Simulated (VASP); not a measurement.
A run of VASP 6.6.1 is set up as follows.

POSCAR

```
GaN
1.0
    3.0876548948      0.0000000000      0.0000000000
   -1.5438274474      2.6739875771      0.0000000000
    0.0000000000      0.0000000000      5.0281164724
Ga N
2 2
Direct
    0.3333333333      0.6666666667     -0.0007689437
    0.6666666667      0.3333333333      0.4992310563
    0.3333333333      0.6666666667      0.3757689437
    0.6666666667      0.3333333333      0.8757689437
```

File INCAR.step1:

```
SYSTEM = GaN
ALGO = Normal
EDIFF = 1E-8
ENCUT = 500
GGA = PE
ISMEAR = 0
LASPH = .True.
LCHARG = .False.
LREAL = .False.
LWAVE = .True.
NELM = 100
PREC = Accurate
SIGMA = 0.01
```

The input INCAR.step2:

```
SYSTEM = GaN
ALGO = Exact
EDIFF = 1E-8
ENCUT = 500
GGA = PE
ISMEAR = 0
ISTART = 1
LASPH = .True.
LCHARG = .False.
LOPTICS = .True.
LREAL = .False.
LWAVE = .True.
NBANDS = 191
NELM = 1
PREC = Accurate
SIGMA = 0.01
```

File INCAR.step3:

```
SYSTEM = GaN
ALGO = EVGW0
EDIFF = 1E-8
ENCUT = 500
ENCUTGW = 150.0
GGA = PE
ISMEAR = 0
ISTART = 1
LASPH = .True.
LCHARG = .False.
LREAL = .False.
LWAVE = .False.
NBANDS = 191
NBANDSGW = 26
NELMGW = 1
NOMEGA = 96
OMEGAMAX = 30
PREC = Accurate
PRECFOCK = Fast
SIGMA = 0.01
```

KPOINTS

```
k-points
0
Gamma
  6 6 4
  0 0 0
```

Potentials or basis: VASP PAW PBE potentials, release 64 (Ga_d_GW, N_GW).

Command:

```sh
$ cat potpaw_PBE.64/Ga_d_GW/POTCAR potpaw_PBE.64/N_GW/POTCAR > POTCAR
$ cp INCAR.step1 INCAR
$ mpirun -np 1 vasp_std > vasp.out
$ cp INCAR.step2 INCAR
$ mpirun -np 1 vasp_std > vasp.out
$ cp INCAR.step3 INCAR
$ mpirun -np 1 vasp_std > vasp.out
```

Question: Estimate the quasiparticle gap.

Answer: 3.90 eV.

Question: Estimate the least direct quasiparticle gap.

Answer: 3.90 eV.

Question: Predict the band gap of the starting levels on the mesh.

Answer: 2.56 eV.

Question: Predict the least direct gap of the starting levels on the mesh.

Answer: 2.56 eV.

Caveat: the k points lie up to 0.39 Å⁻¹ apart; bands, screening cutoff and mesh are small and nothing is extrapolated, so the quasiparticle values aren't converged.

The VASP run behind this (4 atoms in its input) took 81 min on one MPI rank of AMD EPYC 7R13. The host was shared with other jobs, which can slow a run.
